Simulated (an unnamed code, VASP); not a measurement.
# WSe2 in VASP and in the unnamed code

```
CELL_PARAMETERS angstrom
3.29058 0.00000 0.00000
-1.64529 2.84972 0.00000
0.00000 0.00000 16.66031
ATOMIC_POSITIONS crystal
W 0.00000 0.00000 0.99691
Se 0.33333 0.66667 0.10353
Se 0.33333 0.66667 0.90367
```

Change from the starting cell: mode 9 frozen in at -0.060 Å, equal normal strain along x and y +0.0133.

Alike in both runs: task single point; functional LDA; k mesh 9 × 9 × 2; occupations gaussian, width 0.05 eV; no spin polarisation.

|  | VASP | unnamed code |
| --- | --- | --- |
| version | VASP 6.6.1 | unnamed code |
| potentials or method | VASP PAW LDA potentials, release 64 (W_sv, Se), cutoff 500 eV | scalar-relativistic, plane waves, PAW |
| valence electrons in the cell | 26 | 46 |

VASP gave:

```
gap on the k mesh at the Fermi level (eV) : 1.61
least direct gap on the mesh (eV)         : 1.61
rms of the force components (eV/Å)        : 1.313
```

Q: Estimate the unnamed code's values.

A: gap on the k mesh at the Fermi level (eV): 1.61; least direct gap on the mesh (eV): 1.61; rms of the force components (eV/Å): 1.299.

LDA's correlation is that of Perdew and Zunger in VASP and of Perdew and Wang (1992) in the unnamed code. Atom by atom the forces differ by 0.049 eV/Å (rms over components). VASP's potentials hold 26 valence electrons a cell and the unnamed code's 46, so a difference there can come from the potentials and not from the codes.

Neither program's run includes spin-orbit coupling.

Run times:

|  | VASP | unnamed code |
| --- | --- | --- |
| wall time | not given | 16 s |
| run on | 1 core | 1 thread |
| processor | Intel Xeon Platinum 8488C (Sapphire Rapids) | Arm Neoverse N1 |
| launch command | `mpirun -np 1 vasp_std > vasp.out` | `dft run input.yaml --threads 1 --pin off --max-ram 2048MiB --backend cpu --events-out ev --progress --plain --runs-dir out` |

Each time is that of a single run on a host shared with other jobs, which can slow it. A run may also have computed things that aren't shown. The unnamed code was a development build. These times show the scale of the cost.
